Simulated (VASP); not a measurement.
# BaTiO3 (P4/mmm) in VASP: notebook, part 2 of 2

VASP 6.6.1. Earlier steps stand in the parts before.

## Step 5: Single point, r2SCAN (biaxial strain in the a-b plane: +2.0 %)

File POSCAR:

```
BaTiO3
1.0
    4.0739195584      0.0000000000      0.0000000000
    0.0000000000      4.0739195584      0.0000000000
    0.0000000000      0.0000000000      3.9461103173
Ba Ti O
1 1 3
Direct
    0.5000000000      0.5000000000      0.5000000000
    0.0000000000      0.0000000000      0.0000000000
    0.5000000000      0.0000000000      0.0000000000
    0.0000000000      0.5000000000      0.0000000000
    0.0000000000      0.0000000000      0.5000000000
```

File INCAR.step1:

```
SYSTEM = BaTiO3
ALGO = Normal
EDIFF = 1E-4
ENCUT = 520
GGA = PE
ISMEAR = 0
LASPH = .TRUE.
LCHARG = .FALSE.
LREAL = .FALSE.
LWAVE = .TRUE.
NBANDS = 28
NELM = 60
PREC = Accurate
SIGMA = 0.02
```

File INCAR.step2:

```
SYSTEM = BaTiO3
ALGO = Normal
EDIFF = 1E-7
ENCUT = 520
ISIF = 2
ISMEAR = 0
ISTART = 1
LASPH = .TRUE.
LCHARG = .FALSE.
LMIXTAU = .TRUE.
LREAL = .FALSE.
LWAVE = .FALSE.
METAGGA = R2SCAN
NBANDS = 28
NELM = 60
PREC = Accurate
SIGMA = 0.02
```

File KPOINTS:

```
k-points
0
G
  8 8 8
  0 0 0
```

Potentials or basis: VASP PAW PBE potentials, release 64 (Ba_sv, Ti_sv, O).

The run is started by

```
$ cat potpaw_PBE.64/Ba_sv/POTCAR potpaw_PBE.64/Ti_sv/POTCAR potpaw_PBE.64/O/POTCAR > POTCAR
$ cp INCAR.step1 INCAR
$ mpirun -np 1 vasp_std > vasp.out
$ cp INCAR.step2 INCAR
$ mpirun -np 1 vasp_std > vasp.out
```

OUTCAR:

```text
SYSTEM = BaTiO3
   EDIFF = 1E-7
   ENCUT = 520
   ISIF = 2
   ISMEAR = 0
   ISTART = 1
   LASPH = .TRUE.
   LREAL = .FALSE.
   METAGGA = R2SCAN
   NELM = 60
   PREC = Accurate

 ion  position               nearest neighbor table
   1  0.500  0.500  0.500-   3 2.84   4 2.84   3 2.84   4 2.84   3 2.84   3 2.84   4 2.84   4 2.84
                             5 2.88   5 2.88   5 2.88   5 2.88   2 3.49   2 3.49   2 3.49   2 3.49
   2  0.000  0.000  0.000-   5 1.97   5 1.97   3 2.04   4 2.04   4 2.04   3 2.04   1 3.49   1 3.49
                             1 3.49   1 3.49   1 3.49   1 3.49   1 3.49   1 3.49
   3  0.500  0.000  0.000-   2 2.04   2 2.04   1 2.84   1 2.84   1 2.84   1 2.84
   4  0.000  0.500  0.000-   2 2.04   2 2.04   1 2.84   1 2.84   1 2.84   1 2.84
   5  0.000  0.000  0.500-   2 1.97   2 1.97   1 2.88   1 2.88   1 2.88   1 2.88

  LATTYP: Found a simple tetragonal cell.
 ALAT       =     4.0739195584
 C/A-ratio  =     0.9686274510

  Lattice vectors:

 A1 = (   4.0739195584,   0.0000000000,   0.0000000000)
 A2 = (   0.0000000000,   4.0739195584,   0.0000000000)
 A3 = (   0.0000000000,   0.0000000000,   3.9461103173)

Analysis of symmetry for initial positions (statically):
=====================================================================
 Subroutine PRICEL returns:
 Original cell was already a primitive cell.

 Routine SETGRP: Setting up the symmetry group for a
 simple tetragonal supercell.

 Subroutine GETGRP returns: Found 16 space group operations
 (whereof 16 operations were pure point group operations)
 out of a pool of 16 trial point group operations.

The static configuration has the point symmetry D_4h.

Analysis of symmetry for dynamics (positions and initial velocities):
=====================================================================
 Subroutine PRICEL returns:
 Original cell was already a primitive cell.

 Routine SETGRP: Setting up the symmetry group for a
 simple tetragonal supercell.

 Subroutine GETGRP returns: Found 16 space group operations
 (whereof 16 operations were pure point group operations)
 out of a pool of 16 trial point group operations.

The dynamic configuration has the point symmetry D_4h.

 Subroutine INISYM returns: Found 16 space group operations
 (whereof 16 operations are pure point group operations),
 and found     1 'primitive' translations

----------------------------------------------------------------------------------------

                                     Primitive cell

  volume of cell :      65.4929

  direct lattice vectors                    reciprocal lattice vectors
     4.073919558  0.000000000  0.000000000     0.245463855  0.000000000  0.000000000
     0.000000000  4.073919558  0.000000000     0.000000000  0.245463855  0.000000000
     0.000000000  0.000000000  3.946110317     0.000000000  0.000000000  0.253414101

  length of vectors
     4.073919558  4.073919558  3.946110317     0.245463855  0.245463855  0.253414101

  position of ions in fractional coordinates (direct lattice)
     0.500000000  0.500000000  0.500000000
     0.000000000  0.000000000  0.000000000
     0.500000000  0.000000000  0.000000000
     0.000000000  0.500000000  0.000000000
     0.000000000  0.000000000  0.500000000

[... 33 lines left out ...]

 Following reciprocal coordinates:
            Coordinates               Weight
  0.000000  0.000000  0.000000      1.000000
  0.125000  0.000000  0.000000      4.000000
  0.250000  0.000000  0.000000      4.000000
  0.375000  0.000000  0.000000      4.000000
  0.500000  0.000000  0.000000      2.000000
  0.125000  0.125000  0.000000      4.000000
[... 16 lines left out ...]
  0.375000  0.125000  0.125000     16.000000
  0.500000  0.125000  0.125000      8.000000
 [... further k-points ...]
   k-points           NKPTS =     75   k-points in BZ     NKDIM =     75   number of bands    NBANDS=     28
   number of dos      NEDOS =    301   number of ions     NIONS =      5
   total plane-waves  NPLWV =  27000
   dimension x,y,z NGX =    30 NGY =   30 NGZ =   30
   dimension x,y,z NGXF=    60 NGYF=   60 NGZF=   60
   ions per type =               1   1   3
   NGX,Y,Z   is equivalent  to a cutoff of  12.24, 12.24, 12.64 a.u.
   NGXF,Y,Z  is equivalent  to a cutoff of  24.48, 24.48, 25.28 a.u.
 SYSTEM =  BaTiO3
   PREC   = accura    normal or accurate (medium, high low for compatibility)
   ISTART =      1    job   : 0-new  1-cont  2-samecut
   ICHARG =      0    charge: 1-file 2-atom 10-const
   ISPIN  =      1    spin polarized calculation?
   LNONCOLLINEAR =      F non collinear calculations
   LSORBIT =      F    spin-orbit coupling
   LASPH  =      T    aspherical Exc in radial PAW
   ENCUT  =  520.0 eV  38.22 Ry    6.18 a.u.   7.57  7.57  7.34*2*pi/ulx,y,z
   NELM   =     60;   NELMIN=  2; NELMDL=  0     # of ELM steps
   EDIFF  = 0.1E-06   stopping-criterion for ELM
   LREAL  =      F    real-space projection
   EDIFFG = 0.1E-05   stopping-criterion for IOM
   NSW    =      0    number of steps for IOM
   IBRION =     -1    ionic relax: 0-MD 1-quasi-New 2-CG
   NFREE  =      0    steps in history (QN), initial steepest desc. (CG)
   ISIF   =      2    stress and relaxation
   ISYM   =      2    0-nonsym 1-usesym 2-fastsym
   POTIM  = 0.5000    time-step for ionic-motion
   TEBEG  =    0.0;   TEEND  =   0.0 temperature during run
   PSTRESS=    0.0 pullay stress
   NELECT =      40.0000    total number of electrons
   NUPDOWN=      -1.0000    fix difference up-down
   EMIN   =  10.00;   EMAX   =-10.00  energy-range for DOS
   EFERMI =   0.00;   METHOD = LEGACY
   ISMEAR =     0;   SIGMA  =   0.02  broadening in eV -4-tet -1-fermi 0-gaus
   EFERMI_NEDOS =   21; number of points for ismear=-14 and -15
   IALGO  =     38    algorithm
   IMIX   =      4    mixing-type and parameters
     AMIX     =   0.40;   BMIX     =  1.00
     AMIX_MAG =   1.60;   BMIX_MAG =  1.00
  volume/ion in A,a.u.               =      13.10        88.39
  Fermi-wavevector in a.u.,A,eV,Ry     =   1.388983  2.624796 26.249346  1.929273
  Thomas-Fermi vector in A             =   2.513057
   LORBIT       =      0    0 simple, 1 ext, 2 COOP (PROOUT), +10 PAW based schemes
   METAGGA = R2SCAN    functional components
   LHFCALC =     F    Hartree Fock is set to
   AEXX    =    0.0000 exact exchange contribution
   IVDW    =     0    specifies the selected vdW correction
   LEPSILON=     F    determine dielectric tensor
   LRPA    =     F    only Hartree local field effects (RPA)
 non-spin polarized calculation
 Gauss-broadening in eV      SIGMA  =   0.02
  energy-cutoff  :      520.00
  volume of cell :       65.49
 maximum number of plane-waves:      1791
   NGX = 15   NGY = 15   NGZ = 15

 number of electron      39.9999993 magnetization

 Free energy of the ion-electron system (eV)
  ---------------------------------------------------
  ext. energy  EPLUGINS =         0.00000000
  ---------------------------------------------------
  free energy    TOTEN  =       -74.20106628 eV

  energy without entropy =      -74.20106628  energy(sigma->0) =      -74.20106628

 E-fermi :   3.4813     XC(G=0): -11.7986

 val. band max:        3.3962481957   @ k =   0.5000   0.5000   0.5000
 cond. band min:       5.4170493118   @ k =   0.0000   0.0000   0.0000
 fundamental gap:      2.0208011161
 Fermi energy:         3.4813069790

 k-point     1 :       0.0000    0.0000    0.0000
  band No.  band energies     occupation
      1     -55.6069      2.00000
      2     -30.7649      2.00000
      3     -30.7485      2.00000
      4     -30.7485      2.00000
      5     -22.1529      2.00000
      6     -14.4864      2.00000
[... 733 lines left out ...]
     27      11.8317      0.00000
     28      12.7931      0.00000

 [... further k-points ...]

------------------------ aborting loop because EDIFF is reached ----------------------------------------

  FORCE on cell =-STRESS in cart. coord.  units (eV):
  Direction    XX          YY          ZZ          XY          YZ          ZX
  --------------------------------------------------------------------------------------
  -------------------------------------------------------------------------------------
  Total       -1.9104706     -1.9104706      0.5893376      0.0000000     -0.0000000      0.0000000
  in kB      -46.7365678    -46.7365678     14.4171886      0.0000000     -0.0000000      0.0000000
  external PRESSURE =     -26.3519823 kB  Pullay stress =       0.0000000 kB

 VOLUME and BASIS-vectors are now :
 -----------------------------------------------------------------------------
  energy-cutoff  :      520.00
  volume of cell :       65.49
      direct lattice vectors                 reciprocal lattice vectors
     4.073919558  0.000000000  0.000000000     0.245463855  0.000000000  0.000000000
     0.000000000  4.073919558  0.000000000     0.000000000  0.245463855  0.000000000
     0.000000000  0.000000000  3.946110317     0.000000000  0.000000000  0.253414101

 POSITION                                       TOTAL-FORCE (eV/Angst)
 -----------------------------------------------------------------------------------
      2.03696      2.03696      1.97306         0.000000      0.000000      0.000000
      0.00000      0.00000      0.00000         0.000000      0.000000      0.000000
      2.03696      0.00000      0.00000         0.000000      0.000000      0.000000
      0.00000      2.03696      0.00000         0.000000      0.000000      0.000000
      0.00000      0.00000      1.97306         0.000000      0.000000      0.000000
 -----------------------------------------------------------------------------------
    total drift:                                0.000000     -0.000000      0.000000

  FREE ENERGIE OF THE ION-ELECTRON SYSTEM (eV)
  ---------------------------------------------------
  free  energy   TOTEN  =       -74.2010662821 eV

  energy  without entropy=      -74.2010662821  energy(sigma->0) =      -74.20106628
```

Wall time 11 min (1 thread of Intel Xeon Platinum 8259CL at 2.50GHz (Skylake/Cascade Lake), shared host); peak memory 0.27 GiB.

Results:

```
Free energy            : -74.2011 eV
Pressure               : -2.6 GPa
Band gap on the k mesh : 2.02 eV (least direct gap 2.20 eV)
```

Stress tensor (GPa, compression positive):
```
-4.67  0.00  0.00
 0.00 -4.67  0.00
 0.00  0.00  1.44
```

Caveat: the cell differs from its parent crystal (biaxial strain in the a-b plane: +2.0 %); the stress differs along the axes, from -5 to 1 GPa; the PAW data sets were made with another functional, which shifts forces and pressure a little; spin-orbit coupling is left out, which moves the levels of the heavy elements. A k mesh can miss the band edges.

## Step 6: Single point, r2SCAN (biaxial strain in the a-b plane: +3.0 %, then relaxed in part)

Edit POSCAR of step 5 so:

```diff
@@ -2,5 +2,5 @@
 1.0
-    4.0739195584      0.0000000000      0.0000000000
-    0.0000000000      4.0739195584      0.0000000000
-    0.0000000000      0.0000000000      3.9461103173
+    4.1138599462      0.0000000000      0.0000000000
+    0.0000000000      4.1138599462      0.0000000000
+    0.0000000000      0.0000000000      3.9155119604
 Ba Ti O
```

File INCAR.step1:

```
PREC = Accurate
ENCUT = 520
ISMEAR = 0
SIGMA = 0.02
LREAL = False
LASPH = True
NELM = 60
NBANDS = 28
GGA = PE
ALGO = Normal
EDIFF = 1E-4
LWAVE = True
LCHARG = False
```

File INCAR.step2:

```
PREC = Accurate
ENCUT = 520
EDIFF = 1E-6
ISMEAR = 0
SIGMA = 0.02
LREAL = False
LASPH = True
NELM = 60
ALGO = Normal
ISIF = 2
LWAVE = False
LCHARG = True
METAGGA = R2SCAN
LMIXTAU = True
LELF = True
LVHAR = True
NBANDS = 28
ISTART = 1
```

File KPOINTS:

```
Automatic mesh
0
Gamma
  8 8 8
```

Potentials or basis: VASP PAW PBE potentials, release 64 (Ba_sv, Ti_sv, O).

The run is started by

```
$ cat potpaw_PBE.64/Ba_sv/POTCAR potpaw_PBE.64/Ti_sv/POTCAR potpaw_PBE.64/O/POTCAR > POTCAR
$ cp INCAR.step1 INCAR
$ mpirun -np 1 vasp_std > vasp.out
$ cp INCAR.step2 INCAR
$ mpirun -np 1 vasp_std > vasp.out
```

It took 9.9 min on 1 thread of Intel Xeon Platinum 8259CL at 2.50GHz (Skylake/Cascade Lake), shared host; peak memory 0.28 GiB.

Results (log left out):

| Item | Value |
| --- | --- |
| Free energy | -74.1483 eV |
| Pressure | -4.2 GPa |
| Band gap on the k mesh | 1.96 eV (least direct gap 2.15 eV) |

Stress tensor (GPa, compression positive):
```
-7.31  0.00  0.00
 0.00 -7.31  0.00
 0.00  0.00  1.94
```

Levels at points of the mesh, in eV from the valence-band top:
```
           k point  band 16  band 17  band 18  band 19  band 20  band 21  band 22  band 23  band 24  band 25
(0.00, 0.00, 0.00)    -1.15    -0.99    -0.24    -0.24    -0.19     1.96     2.05     2.05     3.74     4.06
(0.50, 0.00, 0.00)    -1.83    -1.65    -1.64    -0.80    -0.74     2.17     3.49     3.52     3.96     5.89
(0.50, 0.50, 0.00)    -2.38    -1.87    -1.23    -1.23    -0.22     3.52     3.52     3.90     5.07     7.32
(0.00, 0.00, 0.50)    -2.21    -1.88    -1.84    -0.81    -0.81     2.13     3.74     3.92     3.92     6.11
(0.50, 0.00, 0.50)    -2.58    -1.80    -0.82    -0.81    -0.12     3.51     3.93     4.20     4.61     7.85
(0.50, 0.50, 0.50)    -2.68    -2.16    -0.10     0.00     0.00     4.14     4.40     4.40     7.05     7.26
```

Caveat: the cell differs from its parent crystal (biaxial strain in the a-b plane: +3.0 %, then relaxed in part); the stress differs along the axes, from -7 to 2 GPa; the PAW data sets were made with another functional, which shifts forces and pressure a little; spin-orbit coupling is left out, which moves the levels of the heavy elements. A k mesh can miss the band edges.

## Step 7: Overview

| cell | gap on the mesh (eV) | pressure (GPa) |
| --- | --- | --- |
| a = 4.034, b = 4.034, c = 3.970 Å, 5 atoms | 2.09 | -0.5 |
| a = 4.074, b = 4.074, c = 3.940 Å, 5 atoms | 2.02 | -2.4 |
| a = 4.074, b = 4.074, c = 3.946 Å, 5 atoms | 2.02 | -2.6 |
| a = 4.114, b = 4.114, c = 3.916 Å, 5 atoms | 1.96 | -4.2 |

Alike in all rows: task single point; level r2SCAN; potentials or basis VASP PAW PBE potentials, release 64 (Ba_sv, Ti_sv, O); no spin polarisation; k mesh 8 × 8 × 8; cutoff (eV) 520; smearing gaussian 0.02 eV.

Caveats: the PAW data sets were made with another functional, which shifts forces and pressure a little; spin-orbit coupling is left out, which moves the levels of the heavy elements; the stress differs along the axes, from -5 to 2 GPa (at least some runs); the stress differs along the axes, from -5 to 1 GPa (at least some runs); the stress differs along the axes, from -7 to 2 GPa (at least some runs).

Total energies depend on the potentials used, so only differences within one code and one set of settings carry meaning.
